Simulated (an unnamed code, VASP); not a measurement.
One calculation of Ga3P2N, two programs

```
Ga P N
1.0
     5.89754    0.00000    0.00000
    -2.94877    5.10742    0.00000
     0.00000    0.00000    3.42169
Ga P N
3 2 1
Direct
  0.00000 0.50000 0.00000
  0.50000 0.00000 0.00000
  0.50000 0.50000 0.00000
  0.33333 0.66667 0.50000
  0.66667 0.33333 0.50000
  0.00000 0.00000 0.50000
```

Change from the starting cell: species swapped into the TmB2Ir3 type (P6/mmm, No. 191).

Alike in both runs: task relaxation of cell and atoms; functional PBE; k mesh 3 × 3 × 6; occupations gaussian, width 0.1 eV; collinear spin.

|  | VASP | unnamed code |
| --- | --- | --- |
| version | VASP 6.6.1 | unnamed code |
| potentials or method | VASP PAW PBE potentials, release 64 (Ga_d, P, N), cutoff 600 eV | scalar-relativistic, plane waves, PAW |
| valence electrons in the cell | 54 | 54 |

VASP gave:

* gap on the k mesh at the Fermi level, each at its own relaxed structure (eV): none
* net moment per atom (μB): 0.38
* size of the moment on the site where the two differ most (μB): 1.57
* relaxed volume (Å³/atom): 20.36
* relaxed length of the cell vector where the two differ most in proportion (Å): 6.351

Problem. Which values does the unnamed code return?

Solution. gap on the k mesh at the Fermi level, each at its own relaxed structure (eV): none; net moment per atom (μB): 0.38; size of the moment on the site where the two differ most (μB): 2.30; relaxed volume (Å³/atom): 20.20; relaxed length of the cell vector where the two differ most in proportion (Å): 6.328.

Site moments also hang on the region over which each program counts them. A gap of «none» marks a metal or a gap that the smearing closes.

The k mesh is coarse, so the values compare programs but aren't converged. Noted on VASP's run: the volume moved by over 15 %.

Cost of the runs:

|  | VASP | unnamed code |
| --- | --- | --- |
| wall time | not given | 76 s |
| run on | 1 core | 1 thread |
| processor | Intel Xeon Platinum 8559C (Emerald Rapids) | Intel Xeon at 2.5 GHz (Skylake/Cascade Lake) |
| launch command | `mpirun -np 1 vasp_std > vasp.out` | `dft run input.yaml --threads 1 --pin off --max-ram 2560MiB --backend cpu --events-out ev --progress --plain --runs-dir out` |

Each time is that of a single run on a shared host, so it is rough. The unnamed code's time covers its whole relaxation, of 6 steps. The unnamed code was a development build.
